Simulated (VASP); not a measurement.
# CmTe (Pm-3m) in VASP: a series of runs

The runs below take CmTe through single point, with PBE.

All numbers are computed with VASP 6.6.1; they aren't measurements. Logs are shortened: lines on timing, memory, paths and dates and some standing lists are left out, and cuts for length are marked.

## (1) The cell of the first run

The structure is cubic, space group Pm-3m (No. 221). Conventional cell: a = 3.854 Å, b = 3.854 Å, c = 3.854 Å, α = 90.00°, β = 90.00°, γ = 90.00°. Within 4.4 Å of Cm (site symmetry m-3m) lie 8 Te at 3.34 Å and 6 Cm at 3.85 Å. Within 4.4 Å of Te (site symmetry m-3m) lie 8 Cm at 3.34 Å and 6 Te at 3.85 Å.

## (2) Single point, PBE, collinear spin

Input file INCAR:

```
SYSTEM = CmTe
  PREC = Accurate
  ENCUT = 520
  EDIFF = 1E-7
  ISMEAR = 0
  SIGMA = 0.05
  LREAL = .False.
  LASPH = .True.
  NELM = 150
  ALGO = Normal
  ISIF = 2
  LWAVE = .False.
  LCHARG = .False.
  ISPIN = 2
  MAGMOM = 7 0
  LORBIT = 11
  LMAXMIX = 6
  GGA = PE
  NBANDS = 23
```

Input file KPOINTS:

```
Automatic mesh
0
Gamma
  10 10 10
  0 0 0
```

Input file POSCAR:

```
CmTe
1.0
    3.8540649706      0.0000000000      0.0000000000
    0.0000000000      3.8540649706      0.0000000000
    0.0000000000      0.0000000000      3.8540649706
Cm Te
1 1
Direct
    0.0000000000      0.0000000000      0.0000000000
    0.5000000000      0.5000000000      0.5000000000
```

Potentials or basis: VASP PAW PBE potentials, release 64 (Cm, Te).

Run with:

```bash
> cat potpaw_PBE.64/Cm/POTCAR potpaw_PBE.64/Te/POTCAR > POTCAR
> mpirun -np 1 vasp_std > vasp.out
```

OUTCAR:

```text
SYSTEM = CmTe
   PREC = Accurate
   ENCUT = 520
   EDIFF = 1E-7
   ISMEAR = 0
   LREAL = .False.
   LASPH = .True.
   NELM = 150
   ISIF = 2
   ISPIN = 2
   LORBIT = 11
   GGA = PE

 ion  position               nearest neighbor table
   1  0.000  0.000  0.000-   2 3.34   2 3.34   2 3.34   2 3.34   2 3.34   2 3.34   2 3.34   2 3.34

   2  0.500  0.500  0.500-   1 3.34   1 3.34   1 3.34   1 3.34   1 3.34   1 3.34   1 3.34   1 3.34

  LATTYP: Found a simple cubic cell.
 ALAT       =     3.8540649706

  Lattice vectors:

 A1 = (   3.8540649706,   0.0000000000,   0.0000000000)
 A2 = (   0.0000000000,   3.8540649706,   0.0000000000)
 A3 = (   0.0000000000,   0.0000000000,   3.8540649706)

Analysis of symmetry for initial positions (statically):
=====================================================================
 Subroutine PRICEL returns:
 Original cell was already a primitive cell.

 Routine SETGRP: Setting up the symmetry group for a
 simple cubic supercell.

 Subroutine GETGRP returns: Found 48 space group operations
 (whereof 48 operations were pure point group operations)
 out of a pool of 48 trial point group operations.

The static configuration has the point symmetry O_h .

Analysis of symmetry for dynamics (positions and initial velocities):
=====================================================================
 Subroutine PRICEL returns:
 Original cell was already a primitive cell.

 Routine SETGRP: Setting up the symmetry group for a
 simple cubic supercell.

 Subroutine GETGRP returns: Found 48 space group operations
 (whereof 48 operations were pure point group operations)
 out of a pool of 48 trial point group operations.

The dynamic configuration has the point symmetry O_h .

Analysis of structural, dynamic, and magnetic symmetry:
=====================================================================
 Subroutine PRICEL returns:
 Original cell was already a primitive cell.

 Routine SETGRP: Setting up the symmetry group for a
 simple cubic supercell.

 Subroutine GETGRP returns: Found 48 space group operations
 (whereof 48 operations were pure point group operations)
 out of a pool of 48 trial point group operations.

The overall configuration has the point symmetry O_h .

 Subroutine INISYM returns: Found 48 space group operations
 (whereof 48 operations are pure point group operations),
 and found     1 'primitive' translations

----------------------------------------------------------------------------------------

                                     Primitive cell

  volume of cell :      57.2476

  direct lattice vectors                    reciprocal lattice vectors
     3.854064971  0.000000000  0.000000000     0.259466306  0.000000000  0.000000000
     0.000000000  3.854064971  0.000000000     0.000000000  0.259466306  0.000000000
     0.000000000  0.000000000  3.854064971     0.000000000  0.000000000  0.259466306

  length of vectors
     3.854064971  3.854064971  3.854064971     0.259466306  0.259466306  0.259466306

  position of ions in fractional coordinates (direct lattice)
     0.000000000  0.000000000  0.000000000
     0.500000000  0.500000000  0.500000000

  ion indices of the primitive-cell ions
   primitive index   ion index
                 1           1
                 2           2

----------------------------------------------------------------------------------------

 KPOINTS: Automatic mesh

Automatic generation of k-mesh.
 Grid dimensions read from file:
 generate k-points for:   10   10   10

 Generating k-lattice:

  Cartesian coordinates                     Fractional coordinates (reciprocal lattice)
     0.025946631  0.000000000  0.000000000     0.100000000  0.000000000  0.000000000
     0.000000000  0.025946631  0.000000000     0.000000000  0.100000000  0.000000000
     0.000000000  0.000000000  0.025946631     0.000000000  0.000000000  0.100000000

  Length of vectors
     0.025946631  0.025946631  0.025946631

  Shift w.r.t. Gamma in fractional coordinates (k-lattice)
     0.000000000  0.000000000  0.000000000

 Subroutine IBZKPT returns following result:
 ===========================================

 Found     56 irreducible k-points:

 Following reciprocal coordinates:
            Coordinates               Weight
  0.000000  0.000000  0.000000      1.000000
  0.100000  0.000000  0.000000      6.000000
  0.200000  0.000000  0.000000      6.000000
  0.300000  0.000000  0.000000      6.000000
  0.400000  0.000000  0.000000      6.000000
  0.500000  0.000000  0.000000      3.000000
[... 16 lines left out ...]
  0.200000  0.100000  0.100000     24.000000
  0.300000  0.100000  0.100000     24.000000
 [... further k-points ...]
   k-points           NKPTS =     56   k-points in BZ     NKDIM =     56   number of bands    NBANDS=     23
   number of dos      NEDOS =    301   number of ions     NIONS =      2
   total plane-waves  NPLWV =  27000
   dimension x,y,z NGX =    30 NGY =   30 NGZ =   30
   dimension x,y,z NGXF=    60 NGYF=   60 NGZF=   60
   ions per type =               1   1
   NGX,Y,Z   is equivalent  to a cutoff of  12.94, 12.94, 12.94 a.u.
   NGXF,Y,Z  is equivalent  to a cutoff of  25.88, 25.88, 25.88 a.u.
 SYSTEM =  CmTe
   PREC   = accura    normal or accurate (medium, high low for compatibility)
   ISTART =      0    job   : 0-new  1-cont  2-samecut
   ICHARG =      2    charge: 1-file 2-atom 10-const
   ISPIN  =      2    spin polarized calculation?
   LNONCOLLINEAR =      F non collinear calculations
   LSORBIT =      F    spin-orbit coupling
   LASPH  =      T    aspherical Exc in radial PAW
   ENCUT  =  520.0 eV  38.22 Ry    6.18 a.u.   7.17  7.17  7.17*2*pi/ulx,y,z
   NELM   =    150;   NELMIN=  2; NELMDL= -5     # of ELM steps
   EDIFF  = 0.1E-06   stopping-criterion for ELM
   LREAL  =      F    real-space projection
   EDIFFG = 0.1E-05   stopping-criterion for IOM
   NSW    =      0    number of steps for IOM
   IBRION =     -1    ionic relax: 0-MD 1-quasi-New 2-CG
   NFREE  =      0    steps in history (QN), initial steepest desc. (CG)
   ISIF   =      2    stress and relaxation
   ISYM   =      2    0-nonsym 1-usesym 2-fastsym
   POTIM  = 0.5000    time-step for ionic-motion
   TEBEG  =    0.0;   TEEND  =   0.0 temperature during run
   PSTRESS=    0.0 pullay stress
   NELECT =      24.0000    total number of electrons
   NUPDOWN=      -1.0000    fix difference up-down
   EMIN   =  10.00;   EMAX   =-10.00  energy-range for DOS
   EFERMI =   0.00;   METHOD = LEGACY
   ISMEAR =     0;   SIGMA  =   0.05  broadening in eV -4-tet -1-fermi 0-gaus
   EFERMI_NEDOS =   21; number of points for ismear=-14 and -15
   IALGO  =     38    algorithm
   IMIX   =      4    mixing-type and parameters
     AMIX     =   0.40;   BMIX     =  1.00
     AMIX_MAG =   1.60;   BMIX_MAG =  1.00
  volume/ion in A,a.u.               =      28.62       193.16
  Fermi-wavevector in a.u.,A,eV,Ry     =   1.225254  2.315395 20.425718  1.501248
  Thomas-Fermi vector in A             =   2.360299
   LORBIT       =     11    0 simple, 1 ext, 2 COOP (PROOUT), +10 PAW based schemes
   GGA     = PE    functional components
   LHFCALC =     F    Hartree Fock is set to
   AEXX    =    0.0000 exact exchange contribution
   IVDW    =     0    specifies the selected vdW correction
   LEPSILON=     F    determine dielectric tensor
   LRPA    =     F    only Hartree local field effects (RPA)
 spin polarized calculation
 Gauss-broadening in eV      SIGMA  =   0.05
  energy-cutoff  :      520.00
  volume of cell :       57.25
 maximum number of plane-waves:      1568
 NGX is ok and might be reduce to    30
   NGX = 15   NGY = 15   NGZ = 15

 number of electron      23.9999998 magnetization       7.6974233

 Free energy of the ion-electron system (eV)
  ---------------------------------------------------
  ext. energy  EPLUGINS =         0.00000000
  ---------------------------------------------------
  free energy    TOTEN  =       -23.09467331 eV

  energy without entropy =      -23.09288591  energy(sigma->0) =      -23.09377961

 E-fermi :   9.7665     XC(G=0): -10.5970

 val. band max:        9.7521466072   @ k =   0.5000   0.5000   0.2000
 cond. band min:       9.7714414502   @ k =   0.2000   0.1000   0.0000
 fundamental gap:      0.0192948429
 Fermi energy:         9.7665254883

 spin component 1

 k-point     1 :       0.0000    0.0000    0.0000
  band No.  band energies     occupation
      1     -42.9749      1.00000
      2     -12.6885      1.00000
      3     -12.6885      1.00000
      4     -12.6885      1.00000
      5      -3.0648      1.00000
      6       6.0824      1.00000
[... 15 lines left out ...]
     22      17.8887      0.00000
     23      17.8887      0.00000
[... 575 lines left out ...]
      1     -42.9698      1.00000
      2     -12.9072      1.00000
      3     -12.6978      1.00000
      4     -12.6922      1.00000
      5      -2.2205      1.00000
      6       4.4634      1.00000
[... 15 lines left out ...]
     22      15.7644      0.00000
     23      17.4396      0.00000

 [... further k-points ...]

 spin component 2

 k-point     1 :       0.0000    0.0000    0.0000
  band No.  band energies     occupation
      1     -39.1630      1.00000
      2      -9.8155      1.00000
      3      -9.8155      1.00000
      4      -9.8155      1.00000
      5      -2.9450      1.00000
      6       8.0785      1.00000
[... 15 lines left out ...]
     22      18.5719      0.00000
     23      18.5719      0.00000
[... 575 lines left out ...]
      1     -39.1567      1.00000
      2     -10.0991      1.00000
      3      -9.8252      1.00000
      4      -9.8150      1.00000
      5      -2.1016      1.00000
      6       5.0311      1.00000
[... 15 lines left out ...]
     22      16.4680      0.00000
     23      18.3542      0.00000

 [... further k-points ...]

------------------------ aborting loop because EDIFF is reached ----------------------------------------

  FORCE on cell =-STRESS in cart. coord.  units (eV):
  Direction    XX          YY          ZZ          XY          YZ          ZX
  --------------------------------------------------------------------------------------
  -------------------------------------------------------------------------------------
  Total       -0.4499662     -0.4499662     -0.4499662      0.0000000      0.0000000     -0.0000000
  in kB      -12.5931210    -12.5931210    -12.5931210      0.0000000      0.0000000     -0.0000000
  external PRESSURE =     -12.5931210 kB  Pullay stress =       0.0000000 kB

 VOLUME and BASIS-vectors are now :
 -----------------------------------------------------------------------------
  energy-cutoff  :      520.00
  volume of cell :       57.25
      direct lattice vectors                 reciprocal lattice vectors
     3.854064971  0.000000000  0.000000000     0.259466306  0.000000000  0.000000000
     0.000000000  3.854064971  0.000000000     0.000000000  0.259466306  0.000000000
     0.000000000  0.000000000  3.854064971     0.000000000  0.000000000  0.259466306

 POSITION                                       TOTAL-FORCE (eV/Angst)
 -----------------------------------------------------------------------------------
      0.00000      0.00000      0.00000         0.000000      0.000000      0.000000
      1.92703      1.92703      1.92703         0.000000      0.000000      0.000000
 -----------------------------------------------------------------------------------
    total drift:                               -0.000000     -0.000000     -0.000000

  FREE ENERGIE OF THE ION-ELECTRON SYSTEM (eV)
  ---------------------------------------------------
  free  energy   TOTEN  =       -23.0946733141 eV

  energy  without entropy=      -23.0928859078  energy(sigma->0) =      -23.09377961

 total charge

# of ion       s       p       d       f       tot
--------------------------------------------------
    1        2.156   6.213   0.754   6.990  16.113
    2        1.349   2.054   0.037   0.000   3.440
--------------------------------------------------
tot          3.505   8.267   0.791   6.990  19.553

 magnetization (x)

# of ion       s       p       d       f       tot
--------------------------------------------------
    1        0.043  -0.088   0.391   6.709   7.056
    2       -0.001  -0.053   0.013   0.000  -0.041
--------------------------------------------------
tot          0.043  -0.142   0.404   6.709   7.015
```

Wall time 3.3 min (1 thread of AMD EPYC 9R45 (Zen 5), shared host); peak memory 0.26 GiB.

Results:

| Property | Result |
| --- | --- |
| Free energy | -23.0947 eV |
| Pressure | -1.3 GPa |
| Net moment | 7.70 μB per cell |
| Site moments | Cm +7.06; Te -0.04 μB |
| Valence electrons inside the program's atomic spheres | Cm 16.11; Te 3.44 |

Caveat: the magnetic or orbital state may not be the lowest; spin-orbit coupling is left out, which moves the levels of the heavy elements.

## (3) Single point, PBE, collinear spin

This run uses another cell than the first one, of 28.20 Å³/atom.

Input file INCAR:

```
SYSTEM = CmTe
ALGO = Normal
EDIFF = 1E-6
ENCUT = 520
GGA = PE
ISIF = 2
ISMEAR = 0
ISPIN = 2
LASPH = .TRUE.
LCHARG = .FALSE.
LMAXMIX = 6
LORBIT = 11
LREAL = .FALSE.
LWAVE = .FALSE.
MAGMOM = 7.76 0
NBANDS = 23
NELM = 150
PREC = Accurate
SIGMA = 0.05
```

Input file KPOINTS:

```
k-points
0
G
  10 10 10
  0 0 0
```

Input file POSCAR:

```
CmTe
1.0
    3.8351496296      0.0000000000      0.0000000000
    0.0000000000      3.8351496296      0.0000000000
    0.0000000000      0.0000000000      3.8351496296
Cm Te
1 1
Direct
    0.0000000000      0.0000000000      0.0000000000
    0.5000000000      0.5000000000      0.5000000000
```

Potentials or basis: VASP PAW PBE potentials, release 64 (Cm, Te).

Run with:

```bash
> cat potpaw_PBE.64/Cm/POTCAR potpaw_PBE.64/Te/POTCAR > POTCAR
> mpirun -np 1 vasp_std > vasp.out
```

Run time: 2.7 min. Hardware: 1 thread of AMD EPYC 9R45 (Zen 5), shared host; peak memory 0.26 GiB.

It converged, with:

```
Free energy                                           : -23.0981 eV
Pressure                                              : -0.4 GPa
Net moment                                            : 7.70 μB per cell
Site moments                                          : Cm +7.06; Te -0.04 μB
Valence electrons inside the program's atomic spheres : Cm 16.13; Te 3.45
```

Levels at points of the mesh, in eV from the Fermi level:
Spin up:
| k point | band 12 | band 13 | band 14 | band 15 | band 16 | band 17 | band 18 | band 19 | band 20 | band 21 |
| --- | --- | --- | --- | --- | --- | --- | --- | --- | --- | --- |
| (0.00, 0.00, 0.00) | -3.38 | -1.77 | -1.77 | -1.04 | -1.04 | -1.04 | 0.26 | 3.05 | 3.05 | 3.05 |
| (0.50, 0.00, 0.00) | -3.32 | -3.32 | -2.39 | -2.39 | -0.94 | 3.44 | 3.93 | 4.29 | 4.46 | 5.11 |
| (0.50, 0.50, 0.00) | -3.30 | -3.15 | -3.15 | -2.29 | -0.10 | 1.05 | 1.05 | 1.45 | 4.68 | 4.99 |
| (0.50, 0.50, 0.50) | -3.36 | -3.36 | -3.36 | -3.24 | 2.89 | 2.89 | 2.89 | 4.87 | 5.19 | 5.19 |
Spin down:
```
           k point  band 5  band 6  band 7  band 8  band 9  band 10  band 11  band 12
(0.00, 0.00, 0.00)  -12.77   -1.68   -1.68   -1.68   -0.32    -0.32     0.41     0.41
(0.50, 0.00, 0.00)  -11.47   -6.11   -2.06   -2.06    0.04     0.36     0.43     0.43
(0.50, 0.50, 0.00)  -11.50   -3.99   -3.99   -1.35   -0.87     0.40     0.40     0.64
(0.50, 0.50, 0.50)  -10.73   -4.96   -4.96   -4.96    0.47     0.47     0.47     0.65
```

Caveat: the magnetic or orbital state may not be the lowest; spin-orbit coupling is left out, which moves the levels of the heavy elements.

(Continued in part 2 of 2.)
